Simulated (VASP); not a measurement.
Write the native input for VASP 6.6.1 that does the following.

```
Task                   : single point
Functional             : PBE
Potentials or basis    : VASP PAW PBE potentials, release 64 (Si, As_d)
Cutoff                 : 510 eV
k mesh                 : 12 × 12 × 4
Occupations            : gaussian, width 0.1 eV
Spin                   : no spin polarisation
Dipole correction      : no
Further INCAR settings : ALGO = Normal; EDIFF = 1e-06; NBANDS = 40
```

The structure of SiAs4 lies in POSCAR:

```
SiAs4
1.0
    3.5029909468      0.0000000000      0.0000000000
   -1.7514954734      3.0336791492      0.0000000000
    0.0000000000      0.0000000000     10.3330645112
Si As
1 4
Direct
    0.0000000000      0.0000000000      0.0000000000
    0.3333333333      0.6666666667      0.8505244168
    0.3333333333      0.6666666667      0.4307511397
    0.6666666667      0.3333333333      0.1494755832
    0.6666666667      0.3333333333      0.5692488603
```

The cell was generated, and may not be a known phase.

These files were run (other wordings do the same):

INCAR

```
SYSTEM = SiAs4
ALGO = Normal
EDIFF = 1E-6
ENCUT = 510
GGA = PE
GGA_COMPAT = .False.
ISIF = 2
ISMEAR = 0
LASPH = .True.
LCHARG = .False.
LREAL = .False.
LWAVE = .False.
NBANDS = 40
NELM = 120
PREC = Accurate
SIGMA = 0.1
```

KPOINTS

```
k-points
0
Gamma
  12 12 4
  0 0 0
```

Potentials or basis: VASP PAW PBE potentials, release 64 (Si, As_d).

Launch:

```sh
$ cat potpaw_PBE.64/Si/POTCAR potpaw_PBE.64/As_d/POTCAR > POTCAR
$ mpirun -np 1 vasp_std > vasp.out
```

Results of the run:

The pressure is 0.1 GPa and the largest force is 0.018 eV/Å. The band gap on the k mesh is zero (bands 32 and 33 overlap by 2.08 eV).

Caveat: this functional lacks dispersion, which binds layers or chains, so the pressure and a relaxed spacing across them are unreliable.

Wall time 2.3 min on 1 thread of Intel(R) Xeon(R) 6975P-C (Granite Rapids) (shared host), peak memory 0.37 GiB.
